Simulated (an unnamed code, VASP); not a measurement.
K2AlRu4 in VASP and in the unnamed code

```xyz
7
Lattice="5.5251 0.0000 0.0000 0.0000 5.5251 0.0000 0.0000 0.0000 9.4813" Properties=species:S:1:pos:R:3 pbc="T T T"
K     2.7626    2.7626    1.7572
K     2.7626    2.7626    7.7241
Al    0.0000    0.0000    0.0000
Ru    1.1377    2.7626    4.7406
Ru    4.3875    2.7626    4.7406
Ru    2.7626    1.1377    4.7406
Ru    2.7626    4.3875    4.7406
```

Alike in both runs: functional PBE; k mesh 4 × 4 × 3; occupations gaussian, width 0.2 eV; no spin polarisation.

The unnamed code relaxed the structure, and its values are those at the end. VASP's run is a single point on that final structure, the one shown.

|  | VASP | unnamed code |
| --- | --- | --- |
| version | VASP 6.6.1 | unnamed code |
| potentials or method | VASP PAW PBE potentials, release 64 (K_sv, Al, Ru_pv) | scalar-relativistic, plane waves, PAW |
| plane-wave cutoff (eV) | 520 | 420 |
| valence electrons in the cell | 77 | 85 |

The unnamed code gave:

| Property | Result |
| --- | --- |
| gap on the k mesh at the Fermi level (eV) | none |
| pressure (GPa) | 0.3 |
| rms of the force components (eV/Å) | 0.009 |

**Question.** Which values does VASP return?

**Answer.** gap on the k mesh at the Fermi level (eV): none; pressure (GPa): 0.4; rms of the force components (eV/Å): 0.016.

A gap of «none» marks a metal or a gap that the smearing closes. VASP's potentials hold 77 valence electrons a cell and the unnamed code's 85, so a difference there can come from the potentials and not from the codes.

Run times:

|  | VASP | unnamed code |
| --- | --- | --- |
| wall time | not given | 114 s |
| run on | 1 core | 1 thread |
| processor | AMD EPYC 9R45 (Zen 5) | Arm Neoverse V1 |
| launch command | `mpirun -np 1 vasp_std > vasp.out` | `dft run input.yaml --threads 1 --pin off --max-ram 2560MiB --backend cpu --events-out ev --progress --plain --runs-dir out` |

Each time is that of a single run on a shared host, so it is rough. The unnamed code's time covers its whole relaxation, of 13 steps. The unnamed code was a development build. These times show the scale of the cost.
